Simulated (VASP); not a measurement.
Input of a VASP 6.6.1 run:

File INCAR:

```
PREC = Accurate ; ENCUT = 500
EDIFF = 1E-7 ; ISMEAR = 0
SIGMA = 0.2 ; LREAL = F
LASPH = T ; NELM = 120
ALGO = Normal ; ISIF = 3
LWAVE = F ; LCHARG = F
GGA = PE ; IBRION = 2
NSW = 36 ; EDIFFG = -0.08
GGA_COMPAT = F ; NELMIN = 4
```

File KPOINTS:

```
regular mesh
0
Gamma
  3 3 3
```

File POSCAR:

```
B3As5
1.0
    3.1429436900      1.8145793800      4.9117100200
   -3.1429436900      1.8145793800      4.9117100200
    0.0000000000     -3.6291587700      4.9117100200
B As
3 5
Direct
    0.0000000000      0.0000000000      0.0000000000
    0.4127587500      0.4127587500      0.4127587500
    0.5872412500      0.5872412500      0.5872412500
    0.5000000000      0.5000000000      0.0000000000
    0.0000000000      0.5000000000      0.5000000000
    0.5000000000      0.0000000000      0.5000000000
    0.8700374200      0.8700374200      0.8700374200
    0.1299625800      0.1299625800      0.1299625800
```

Potentials or basis: VASP PAW PBE potentials, release 64 (B, As).

The run is started by

```console
$ cat potpaw_PBE.64/B/POTCAR potpaw_PBE.64/As/POTCAR > POTCAR
$ mpirun -np 1 vasp_std > vasp.out
```

**Question.** What does it give for the space group after relaxing (to 0.1 Å)?

**Answer.** R-3m (No. 166).

**Question.** Predict the relaxed volume.

**Answer.** 16.96 Å³/atom.

Stress tensor (GPa, compression positive):
```
-0.24  0.00  0.00
 0.00 -0.24  0.00
 0.00  0.00  0.60
```

Caveat: the k points lie up to 0.42 Å⁻¹ apart in the final cell, too coarse for converged energies and pressures of a metal; the volume moved by over 15 % at a fixed basis, so the end points are rough.

Run time: the PBE cell relaxation behind this (8 atoms in its input) took 16 min of wall time on one MPI rank of Intel Xeon 8259CL. The host was shared with other jobs.
